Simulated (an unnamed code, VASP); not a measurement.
# In2SnTe2: VASP beside the unnamed code

```
In Sn Te
1.0
     4.47383    0.00000    0.00000
    -2.23692    3.87445    0.00000
     0.00000    0.00000    9.80978
In Sn Te
2 1 2
Direct
  0.66667 0.33333 0.61966
  0.33333 0.66667 0.38034
  0.00000 0.00000 0.00000
  0.66667 0.33333 0.19104
  0.33333 0.66667 0.80896
```

Change from the starting cell: species swapped into the EuMn2P2 type (P-3m1, No. 164).

Alike in both runs: functional PBE; k mesh 12 × 12 × 4; occupations gaussian, width 0.1 eV; no spin polarisation.

The unnamed code relaxed the structure, and its values are those at the end. VASP's run is a single point on that final structure, the one shown.

|  | VASP | unnamed code |
| --- | --- | --- |
| version | VASP 6.6.1 | unnamed code |
| potentials or method | VASP PAW PBE potentials, release 64 (In_d, Sn_d, Te) | scalar-relativistic, plane waves, PAW |
| plane-wave cutoff (eV) | 520 | 420 |
| valence electrons in the cell | 52 | 72 |

```csv
,VASP,unnamed code,unnamed code less VASP
gap on the k mesh at the Fermi level (eV),none,none,-
pressure (GPa),0.1,0.0,-0.05
```

A gap of «none» marks a metal or a gap that the smearing closes. VASP's potentials hold 52 valence electrons a cell and the unnamed code's 72, so a difference there can come from the potentials and not from the codes.

Neither program's run includes spin-orbit coupling.

How long it took:

|  | VASP | unnamed code |
| --- | --- | --- |
| wall time | not given | 69 s |
| run on | 1 core | 1 thread |
| processor | Intel Xeon 8259CL | Intel Xeon 6975P-C (Granite Rapids) |
| launch command | `mpirun -np 1 vasp_std > vasp.out` | `dft run input.yaml --threads 1 --pin off --max-ram 2560MiB --backend cpu --events-out ev --progress --plain --runs-dir out` |

Each run was timed once on a shared host, so it is rough. The unnamed code's time covers its whole relaxation, of 4 steps. The unnamed code was a development build.
